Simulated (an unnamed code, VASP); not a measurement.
MoSeS: VASP beside the unnamed code

File INCAR:

```
SYSTEM = MoSeS
  ALGO = Normal
  DIPOL = 0.5 0.5 0.645
  EDIFF = 1E-6
  ENCUT = 400
  GGA = PS
  GGA_COMPAT = .FALSE.
  IDIPOL = 3
  ISIF = 2
  ISMEAR = 0
  IVDW = 13
  LASPH = .TRUE.
  LCHARG = .FALSE.
  LDIPOL = .TRUE.
  LREAL = .FALSE.
  LWAVE = .FALSE.
  NBANDS = 20
  NELM = 120
  NELMDL = -8
  PREC = Accurate
  SIGMA = 0.04
```

File KPOINTS:

```
k-points
0
G
  12 12 1
  0 0 0
```

The input POSCAR:

```
MoSeS
1.0
    3.1854210977      0.0000000000      0.0000000000
   -1.5927105489      2.7586555924      0.0000000000
    0.0000000000      0.0000000000     25.1912758847
S Mo Se
1 1 1
Direct
    0.3333333333      0.6666666667      0.5806438009
    1.0000000000      0.0000000000      0.6429001584
    0.3333333333      0.6666666667      0.7104304134
```

Input for the unnamed code:

```yaml
crystal:
  lattice:
    - [3.1854210977, 0.0, 0.0]
    - [-1.5927105489, 2.7586555924, 0.0]
    - [0.0, 0.0, 25.1912758847]
  atoms:
    - { symbol: S, position: [0.3333333333, 0.6666666667, 0.5806438009] }
    - { symbol: Mo, position: [1.0, 0.0, 0.6429001584] }
    - { symbol: Se, position: [0.3333333333, 0.6666666667, 0.7104304134] }
basis:
  ecutwfc: 420
kpoints:
  mp_grid: { grid: [12, 12, 1] }
hamiltonian:
  xc: pbesol
  dispersion: d4
  pseudopotentials: { kind: paw, paw: { folder: soft_1 } }
scf:
  occupations: { method: gaussian, width: 0.04 }
  n_extra_bands: 7
  max_iter: 160
output:
  forces: true
  eigenvalues: true
  write_density: true
  write_potential: true
  elf: true
  volumetric_format: npy
efield:
  axis: 3
  dipole_correction: true
```

Alike in both runs: task single point; functional PBEsol; dispersion D4; k mesh 12 × 12 × 1; occupations gaussian, width 0.04 eV; no spin polarisation.

|  | VASP | unnamed code |
| --- | --- | --- |
| version | VASP 6.6.1 | unnamed code |
| potentials or method | VASP PAW PBE potentials, release 64 (S, Mo_sv, Se), cutoff 400 eV | scalar-relativistic, plane waves, PAW |
| valence electrons in the cell | 26 | 36 |

The unnamed code gave:

| Quantity | Value |
| --- | --- |
| gap on the k mesh at the Fermi level (eV) | 1.67 |
| least direct gap on the mesh (eV) | 1.79 |
| rms of the force components (eV/Å) | 0.298 |

Q: Which values does VASP return?

A: gap on the k mesh at the Fermi level (eV): 1.67; least direct gap on the mesh (eV): 1.79; rms of the force components (eV/Å): 0.306.

VASP's potentials were made for PBE, not for PBEsol, and the unnamed code warns of the same on its side. Atom by atom the forces differ by 0.022 eV/Å (rms over components). VASP's potentials hold 26 valence electrons a cell and the unnamed code's 36, so a difference there can come from the potentials and not from the codes.

Time and hardware:

- unnamed code: 2.2 s of wall time on 4 threads of an Intel Xeon 6975P-C (Granite Rapids), started by `dft run input.yaml --threads 4 --pin off --max-ram 10240MiB --backend cpu --events-out ev --progress --plain --runs-dir out`.

Each run was timed once on a shared host, so it is rough. A run may also have computed things that aren't shown. The unnamed code was a development build.
